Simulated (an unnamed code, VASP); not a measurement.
**BAs: VASP beside the unnamed code**

File POSCAR:

```
BAs
1.0
    3.3073097262      0.0000000000      0.0000000000
   -1.6536548631      2.8642142411      0.0000000000
    0.0000000000      0.0000000000     22.7800000000
B As
1 1
Direct
    0.3333333333      0.6666666667      0.3315551371
    0.6666666667      0.3333333333      0.3318989546
```

File INCAR.step1:

```
PREC     = Accurate       # precision mode
ENCUT    = 460            # plane-wave cutoff, eV
ISMEAR   = 0              # smearing method
SIGMA    = 0.04           # smearing width, eV
LREAL    = F              # projectors in reciprocal space
LASPH    = T              # aspherical terms in the spheres
NELM     = 120            # most SCF steps
LDIPOL   = T            
IDIPOL   = 3            
DIPOL    = 0.5 0.5 0.332
NBANDS   = 11             # bands
GGA      = PE             # functional
ALGO     = Normal         # electronic algorithm
EDIFF    = 1E-5           # SCF threshold, eV
LWAVE    = T              # write WAVECAR
LCHARG   = F              # write CHGCAR
GGA_COMPAT= F            
NELMDL   = -8
```

The input INCAR.step2:

```
PREC     = Accurate       # precision mode
ENCUT    = 460            # plane-wave cutoff, eV
EDIFF    = 1E-6           # SCF threshold, eV
ISMEAR   = 0              # smearing method
SIGMA    = 0.04           # smearing width, eV
LREAL    = F              # projectors in reciprocal space
LASPH    = T              # aspherical terms in the spheres
NELM     = 120            # most SCF steps
ALGO     = Normal         # electronic algorithm
ISIF     = 2              # what is computed and relaxed
LWAVE    = F              # write WAVECAR
LCHARG   = F              # write CHGCAR
LDIPOL   = T            
IDIPOL   = 3            
DIPOL    = 0.5 0.5 0.332
METAGGA  = R2SCAN         # meta-GGA
LMIXTAU  = T            
LUSE_VDW = T            
IVDW_NL  = 2            
BPARAM   = 11.95        
CPARAM   = 0.0093       
NBANDS   = 11             # bands
ISTART   = 1            
GGA_COMPAT= F
```

File KPOINTS:

```
Automatic mesh
0
Gamma
  12 12 1
```

Input for the unnamed code:

```yaml
crystal:
  lattice:
    - [3.307309609, 0.0, 0.0]
    - [-1.6536548045, 2.8642141396, 0.0]
    - [0.0, 0.0, 22.78]
  atoms:
    - { symbol: B, position: [0.3333333333, 0.6666666667, 0.3315551432] }
    - { symbol: As, position: [0.6666666667, 0.3333333333, 0.3318989587] }
basis:
  ecutwfc: 500
kpoints:
  mp_grid: { grid: [12, 12, 1] }
hamiltonian:
  xc: r2scan
  dispersion: rvv10
  pseudopotentials: { kind: paw, paw: { folder: soft_1 } }
scf:
  occupations: { method: gaussian, width: 0.04 }
  n_extra_bands: 6
  max_iter: 160
output:
  forces: true
  eigenvalues: true
  write_density: true
  write_potential: true
  elf: true
  volumetric_format: npy
efield:
  axis: 3
  dipole_correction: true
```

Alike in both runs: task single point; functional r2SCAN; dispersion rVV10; k mesh 12 × 12 × 1; occupations gaussian, width 0.04 eV; no spin polarisation.

|  | VASP | unnamed code |
| --- | --- | --- |
| version | VASP 6.6.1 | unnamed code |
| potentials or method | VASP PAW PBE potentials, release 64 (B, As), cutoff 460 eV | scalar-relativistic, plane waves, PAW |
| valence electrons in the cell | 8 | 18 |

```tsv
	VASP	unnamed code	unnamed code less VASP
gap on the k mesh at the Fermi level (eV)	0.93	0.93	+0.002
least direct gap on the mesh (eV)	0.93	0.93	+0.002
rms of the force components (eV/Å)	0.005	0.005	+0.0004
```

VASP's potentials were made for PBE, not for r2SCAN. Atom by atom the forces differ by 0.000 eV/Å (rms over components). VASP's potentials hold 8 valence electrons a cell and the unnamed code's 18, so a difference there can come from the potentials and not from the codes. The unnamed code's warnings: xc potential rough in thin density.

Time and hardware:

|  | VASP | unnamed code |
| --- | --- | --- |
| wall time | not given | 22 s |
| run on | 1 core | 2 threads |
| processor | AMD EPYC 7R13 (Zen 3) | Intel Xeon Platinum 8259CL (Skylake/Cascade Lake) |
| launch command | `mpirun -np 1 vasp_std > vasp.out` | `dft run input.yaml --threads 2 --pin off --max-ram 5120MiB --backend cpu --events-out ev --progress --plain --runs-dir out` |

Each run was timed once on a host shared with other jobs, which can slow it. A run may also have computed things that aren't shown. The unnamed code was a development build.
